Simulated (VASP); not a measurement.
CuF: single point with LDA

CuF:

```xyz
4
Lattice="3.5087 0.0000 0.0000 -1.7543 3.0386 0.0000 0.0000 0.0000 5.0825" Properties=species:S:1:pos:R:3 pbc="T T T"
Cu    0.0000    2.0257    1.2706
Cu    1.7543    1.0129    3.8119
F     1.7543    1.0129    1.2706
F     0.0000    2.0257    3.8119
```

- Program: VASP 6.6.1
- Task: single point
- Functional: LDA
- Potentials or basis: VASP PAW LDA potentials, release 64 (Cu, F)
- Cutoff: 600 eV
- k mesh: 6 × 6 × 4
- Occupations: fermi-dirac, width 0.02 eV
- Spin: no spin polarisation

```
Pressure               : -5.3 GPa
Band gap on the k mesh : zero (bands 18 and 19 overlap by 0.04 eV)
```

Stress tensor (GPa, compression positive):
```
-6.05  0.00  0.00
 0.00 -6.05  0.00
 0.00  0.00 -3.84
```

Levels at points of the mesh, in eV from the Fermi level:
| k point | band 15 | band 16 | band 17 | band 18 | band 19 | band 20 | band 21 | band 22 |
| --- | --- | --- | --- | --- | --- | --- | --- | --- |
| (0.00, 0.00, 0.00) | -0.85 | -0.01 | -0.01 | 0.01 | 0.01 | 3.62 | 5.09 | 11.19 |
| (0.50, 0.00, 0.00) | -0.78 | -0.70 | -0.68 | -0.57 | 3.17 | 4.03 | 6.50 | 7.48 |
| (0.00, 0.00, 0.50) | 0.00 | 0.00 | 0.00 | 0.00 | 0.57 | 0.57 | 9.28 | 9.28 |
| (0.50, 0.00, 0.50) | -0.62 | -0.62 | -0.53 | -0.53 | 4.00 | 4.00 | 5.15 | 5.15 |

Wall time 53 s on 1 thread of Intel Xeon 8481C, with other jobs on the host, peak memory 0.16 GiB.

Caveat: the cell stands under tension; semilocal functionals underestimate gaps, and a narrow one can read as zero. With open d or f shells a metallic result of LDA can be an artefact of self-interaction; +U or a hybrid may open a gap.
